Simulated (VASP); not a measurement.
# GaP (F-43m) in VASP: notebook, part 2 of 2

VASP 6.6.1. Earlier steps stand in the parts before.

## Step 3: Single point, PBE

This run uses another cell than the first one, of 20.25 Å³/atom.

The input, INCAR:

```
SYSTEM = GaP
  PREC = Accurate
  ENCUT = 500
  EDIFF = 1E-6
  ISMEAR = 0
  SIGMA = 0.1
  LREAL = .FALSE.
  LASPH = .TRUE.
  NELM = 120
  ALGO = Normal
  ISIF = 2
  LWAVE = .FALSE.
  LCHARG = .FALSE.
  GGA = PE
  NBANDS = 16
  GGA_COMPAT = .FALSE.
```

The input, KPOINTS:

```
regular mesh
0
G
  6 6 6
  0 0 0
```

The input, POSCAR:

```
GaP
1.0
    0.0000000000      2.7258124900      2.7258124900
    2.7258124900      0.0000000000      2.7258124900
    2.7258124900      2.7258124900      0.0000000000
Ga P
1 1
Direct
    0.0000000000      0.0000000000      0.0000000000
    0.2500000000      0.2500000000      0.2500000000
```

Potentials or basis: VASP PAW PBE potentials, release 64 (Ga_d, P).

Run with:

```
$ cat potpaw_PBE.64/Ga_d/POTCAR potpaw_PBE.64/P/POTCAR > POTCAR
$ mpirun -np 1 vasp_std > vasp.out
```

OUTCAR:

```text
SYSTEM = GaP
   PREC = Accurate
   ENCUT = 500
   EDIFF = 1E-6
   ISMEAR = 0
   LREAL = .FALSE.
   LASPH = .TRUE.
   NELM = 120
   ISIF = 2
   GGA = PE

 ion  position               nearest neighbor table
   1  0.000  0.000  0.000-   2 2.36   2 2.36   2 2.36   2 2.36
   2  0.250  0.250  0.250-   1 2.36   1 2.36   1 2.36   1 2.36

  LATTYP: Found a face centered cubic cell.
 ALAT       =     5.4516249800

  Lattice vectors:

 A1 = (   0.0000000000,   2.7258124900,   2.7258124900)
 A2 = (   2.7258124900,   0.0000000000,   2.7258124900)
 A3 = (   2.7258124900,   2.7258124900,   0.0000000000)

Analysis of symmetry for initial positions (statically):
=====================================================================
 Subroutine PRICEL returns:
 Original cell was already a primitive cell.

 Routine SETGRP: Setting up the symmetry group for a
 face centered cubic supercell.

 Subroutine GETGRP returns: Found 24 space group operations
 (whereof 24 operations were pure point group operations)
 out of a pool of 48 trial point group operations.

The static configuration has the point symmetry T_d .

[... 148 lines left out ...]

  energy without entropy =       -9.10266227  energy(sigma->0) =       -9.10266227

 E-fermi :   5.0619     XC(G=0):  -9.8273

 val. band max:        4.6524553385   @ k =   0.0000   0.0000   0.0000
 cond. band min:       6.3047381870   @ k =   0.5000   0.5000   0.0000
 fundamental gap:      1.6522828485
 Fermi energy:         5.0618727727

 k-point     1 :       0.0000    0.0000    0.0000
  band No.  band energies     occupation
      1      -9.9045      2.00000
      2      -9.9045      2.00000
      3      -9.9045      2.00000
      4      -9.8052      2.00000
      5      -9.8052      2.00000
      6      -7.8359      2.00000
[... 281 lines left out ...]
      3      -9.8445      2.00000
      4      -9.8256      2.00000
      5      -9.7920      2.00000
      6      -4.8033      2.00000
[... 8 lines left out ...]
     15      16.5536      0.00000
     16      18.2533      0.00000

------------------------ aborting loop because EDIFF is reached ----------------------------------------

  FORCE on cell =-STRESS in cart. coord.  units (eV):
  Direction    XX          YY          ZZ          XY          YZ          ZX
  --------------------------------------------------------------------------------------
  -------------------------------------------------------------------------------------
  Total        0.6031316      0.6031316      0.6031316      0.0000000      0.0000000     -0.0000000
  in kB       23.8563915     23.8563915     23.8563915      0.0000000      0.0000000     -0.0000000
  external PRESSURE =      23.8563915 kB  Pullay stress =       0.0000000 kB

 VOLUME and BASIS-vectors are now :
 -----------------------------------------------------------------------------
  energy-cutoff  :      500.00
  volume of cell :       40.51
      direct lattice vectors                 reciprocal lattice vectors
     0.000000000  2.725812490  2.725812490    -0.183431546  0.183431546  0.183431546
     2.725812490  0.000000000  2.725812490     0.183431546 -0.183431546  0.183431546
     2.725812490  2.725812490  0.000000000     0.183431546  0.183431546 -0.183431546

 POSITION                                       TOTAL-FORCE (eV/Angst)
 -----------------------------------------------------------------------------------
      0.00000      0.00000      0.00000        -0.000000     -0.000000      0.000000
      1.36291      1.36291      1.36291         0.000000      0.000000     -0.000000
 -----------------------------------------------------------------------------------
    total drift:                                0.000001      0.000001      0.000001

  FREE ENERGIE OF THE ION-ELECTRON SYSTEM (eV)
  ---------------------------------------------------
  free  energy   TOTEN  =        -9.1026622652 eV

  energy  without entropy=       -9.1026622652  energy(sigma->0) =       -9.10266227
```

stdout:

```text
POSCAR found type information on POSCAR GaP
 POSCAR found :  2 types and       2 ions
 scaLAPACK will be used
 LDA part: xc-table for (Slater+PW92), standard interpolation
 POSCAR, INCAR and KPOINTS ok, starting setup
 FFT: planning ... GRIDC
 FFT: planning ... GRID_SOFT
 FFT: planning ... GRID
 WAVECAR not read
 entering main loop
```

It took 11 s on 1 thread of Intel Xeon 8481C, shared host; peak memory 0.15 GiB.

What came out:

| Property | Result |
| --- | --- |
| Free energy | -9.1027 eV |
| Pressure | 2.4 GPa |
| Band gap on the k mesh | 1.65 eV (least direct gap 1.82 eV) |

## Step 4: Relaxation of cell and atoms, PBE

This run uses another cell than the first one, of 20.25 Å³/atom.

The input, INCAR:

```
ALGO = Normal
EDIFF = 1E-7
EDIFFG = -0.002
ENCUT = 500
GGA = PE
GGA_COMPAT = False
IBRION = 2
ISIF = 3
ISMEAR = 0
LASPH = True
LCHARG = False
LREAL = False
LWAVE = False
NELM = 120
NELMIN = 4
NSW = 100
PREC = Accurate
SIGMA = 0.02
```

The input, KPOINTS:

```
k-points
0
Gamma
  8 8 8
```

POSCAR is that of step 3.

Run with:

```
$ cat potpaw_PBE.64/Ga_d/POTCAR potpaw_PBE.64/P/POTCAR > POTCAR
$ mpirun -np 1 vasp_std > vasp.out
```

Wall time 37 s (1 thread of Intel Xeon (Emerald Rapids), shared host); peak memory 0.16 GiB.

It converged, with:

```yaml
Free_energy: -9.1252 eV
Relaxed_volume: 20.86 Å³/atom
Relaxed_cell: a = 3.893 Å, b = 3.893 Å, c = 3.893 Å, α = 60.00°, β = 60.00°, γ = 60.00°
Space_group_after_relaxing_to_0.1_Å: F-43m (No. 216)
Energy_gained_by_relaxing: 4.4 meV/atom
Ionic_steps: 3
Pressure_after_relaxing: 0.0 GPa
Band_gap_on_the_k_mesh: 1.58 eV
```

Step by step:
| step | energy change (eV) | largest force (eV/Å) | pressure (GPa) | volume (Å³) |
| --- | --- | --- | --- | --- |
| 1 | 0.0000 | 0.0000 | 2.42 | 40.51 |
| 2 | -0.0068 | 0.0000 | -1.06 | 42.32 |
| 3 | -0.0088 | 0.0000 | 0.00 | 41.71 |

Final structure:
```cif
data_structure
_symmetry_space_group_name_H-M 'P 1'
_symmetry_Int_Tables_number 1
_cell_length_a 3.8928
_cell_length_b 3.8928
_cell_length_c 3.8928
_cell_angle_alpha 60.000
_cell_angle_beta 60.000
_cell_angle_gamma 60.000
_cell_volume 41.71
loop_
_atom_site_label
_atom_site_type_symbol
_atom_site_fract_x
_atom_site_fract_y
_atom_site_fract_z
_atom_site_occupancy
Ga1 Ga 0.00000 0.00000 0.00000 1
P1 P 0.25000 0.25000 0.25000 1
```

Levels at points of the mesh, in eV from the valence-band top:
```csv
k point,band 7,band 8,band 9,band 10,band 11,band 12
"(0.00, 0.00, 0.00)",0.00,0.00,0.00,1.58,3.90,3.90
"(0.50, 0.00, 0.00)",-6.46,-1.07,-1.07,1.58,4.73,4.73
"(0.50, 0.50, 0.00)",-6.61,-2.58,-2.58,1.72,1.85,10.37
```

## Step 5: Overview

```csv
task,cell,k mesh,smearing,gap on the mesh (eV),pressure (GPa)
single point,"a = 3.893 Å, angles 60.0°, 2 atoms",8 × 8 × 8,gaussian 0.02 eV,1.58,-0.1
single point,"a = 3.855 Å, angles 60.0°, 2 atoms",6 × 6 × 6,gaussian 0.1 eV,1.65,2.4
relaxation of cell and atoms,"relaxed from a = 3.855 Å, angles 60.0°, 2 atoms",8 × 8 × 8,gaussian 0.02 eV,1.58,0.0
```

Alike in all rows: level PBE; potentials or basis VASP PAW PBE potentials, release 64 (Ga_d, P); no spin polarisation; cutoff (eV) 500.

Total energies depend on the potentials used, so only differences within one code and one set of settings carry meaning.
